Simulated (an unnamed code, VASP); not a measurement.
One calculation of Mo, two programs

File INCAR:

```
ALGO     = Normal         # electronic algorithm
EDIFF    = 1E-7           # SCF threshold, eV
EDIFFG   = -0.04          # ionic threshold
ENCUT    = 500            # plane-wave cutoff, eV
GGA      = PE             # functional
GGA_COMPAT= False        
IBRION   = 2              # ionic algorithm
ISIF     = 3              # what is computed and relaxed
ISMEAR   = 0              # smearing method
LASPH    = True           # aspherical terms in the spheres
LCHARG   = False          # write CHGCAR
LREAL    = False          # projectors in reciprocal space
LWAVE    = False          # write WAVECAR
NELM     = 120            # most SCF steps
NELMIN   = 4            
NSW      = 90             # ionic steps
PREC     = Accurate       # precision mode
SIGMA    = 0.1            # smearing width, eV
```

The input KPOINTS:

```
k-points
0
Gamma
  4 4 8
```

POSCAR

```
Mo
1.0
    2.1517669100     -4.0723683900      0.0000000000
    2.1517669100      4.0723683900      0.0000000000
    0.0000000000      0.0000000000      1.9261166200
Mo
1
Direct
    0.5000000000      0.5000000000      0.0000000000
```

Input for the unnamed code:

```yaml
crystal:
  lattice:
    - [2.15176691, -4.07236839, 0.0]
    - [2.15176691, 4.07236839, 0.0]
    - [0.0, 0.0, 1.92611662]
  atoms:
    - { symbol: Mo, position: [0.5, 0.5, 0.0] }
basis:
  ecutwfc: 420
kpoints:
  mp_grid: { grid: [4, 4, 8] }
hamiltonian:
  xc: pbe
scf:
  occupations: { method: gaussian, width: 0.1 }
  lower_state_search: "off"
output:
  forces: true
  stress: true
  eigenvalues: true
relax:
  adjacent_minimum: "off"
  f_tol: 0.04
  max_steps: 70
  cell: { stress_tol: 0.4 }
```

Alike in both runs: task relaxation of cell and atoms; functional PBE; k mesh 4 × 4 × 8; occupations gaussian, width 0.1 eV; no spin polarisation.

|  | VASP | unnamed code |
| --- | --- | --- |
| version | VASP 6.6.1 | unnamed code |
| potentials or method | VASP PAW PBE potentials, release 64 (Mo_sv), cutoff 500 eV | scalar-relativistic, plane waves, PAW |
| valence electrons in the cell | 14 | 14 |

VASP gave:

| Item | Value |
| --- | --- |
| gap on the k mesh at the Fermi level, each at its own relaxed structure (eV) | none |
| relaxed volume (Å³/atom) | 17.19 |
| relaxed cell length with the largest relative difference (Å) | 2.531 |

**Question.** Estimate the unnamed code's values.

**Answer.** gap on the k mesh at the Fermi level, each at its own relaxed structure (eV): none; relaxed volume (Å³/atom): 16.97; relaxed cell length with the largest relative difference (Å): 2.440.

A gap of «none» marks a metal or a gap that the smearing closes.

The k mesh is coarse, so the values compare programs but aren't converged. Noted on VASP's run: the volume moved by over 15 %.

Time and hardware:

|  | unnamed code | VASP |
| --- | --- | --- |
| wall time | 38 s | not given |
| run on | 1 thread | 1 core |
| processor | AMD EPYC (Zen 3) | Intel Xeon 6975P-C (Granite Rapids) |
| launch command | `dft run input.yaml --threads 1 --pin off --max-ram 2560MiB --backend cpu --events-out ev --progress --plain --runs-dir out` | `mpirun -np 1 vasp_std > vasp.out` |

Each run was timed once on a host shared with other jobs, which can slow it. The unnamed code's time covers its whole relaxation, of 19 steps. The unnamed code was a development build. These times show the scale of the cost.
